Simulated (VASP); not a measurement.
Set up this calculation in VASP 6.6.1, as the native input.

- Task: relaxation of cell and atoms
- Functional: LDA
- Potentials or basis: VASP PAW LDA potentials, release 64 (Ir)
- Cutoff: 500 eV
- k mesh: 20 × 20 × 20
- Occupations: gaussian, width 0.1 eV
- Spin: no spin polarisation
- Dipole correction: no
- Further INCAR settings: ALGO = Normal; EDIFF = 1e-07; IBRION = 2; EDIFFG = -0.002; NSW = 100; ISIF = 3

The structure of Ir lies in POSCAR:

```
Ir
1.0
   -1.5254903019      1.5254903019      1.5254903019
    1.5254903019     -1.5254903019      1.5254903019
    1.5254903019      1.5254903019     -1.5254903019
Ir
1
Direct
    0.0000000000      0.0000000000      0.0000000000
```

This isn't the form of Ir at room conditions, which is fcc.

These files were run (other wordings do the same):

INCAR

```
PREC     = Accurate       # precision mode
ENCUT    = 500            # plane-wave cutoff, eV
EDIFF    = 1E-7           # SCF threshold, eV
ISMEAR   = 0              # smearing method
SIGMA    = 0.1            # smearing width, eV
LREAL    = F              # projectors in reciprocal space
LASPH    = T              # aspherical terms in the spheres
NELM     = 120            # most SCF steps
ALGO     = Normal         # electronic algorithm
ISIF     = 3              # what is computed and relaxed
LWAVE    = F              # write WAVECAR
LCHARG   = F              # write CHGCAR
GGA      = CA             # functional
IBRION   = 2              # ionic algorithm
NSW      = 100            # ionic steps
EDIFFG   = -0.002         # ionic threshold
GGA_COMPAT= F            
NELMIN   = 4
```

KPOINTS

```
Automatic mesh
0
Gamma
  20 20 20
```

Potentials or basis: VASP PAW LDA potentials, release 64 (Ir).

The run is started by

```sh
$ cat potpaw_LDA.64/Ir/POTCAR > POTCAR
$ mpirun -np 1 vasp_std > vasp.out
```

Results of the run:

The relaxed volume is 14.41 Å³/atom and the relaxed cell is a = 2.655 Å, b = 2.655 Å, c = 2.655 Å, α = 109.47°, β = 109.47°, γ = 109.47°. The space group after relaxing (to 0.1 Å) is Im-3m (No. 229) and the energy gained by relaxing is 3.6 meV/atom. The ionic steps are 4. The pressure after relaxing is 0.0 GPa. The band gap on the k mesh is zero (an odd number of electrons rules out a gap without spin polarisation).

Caveat: spin-orbit coupling is left out, which moves the levels of the heavy elements.

Wall time 46 s on 1 thread of Intel(R) Xeon(R) Processor (Emerald Rapids), with other jobs on the host, peak memory 0.15 GiB.
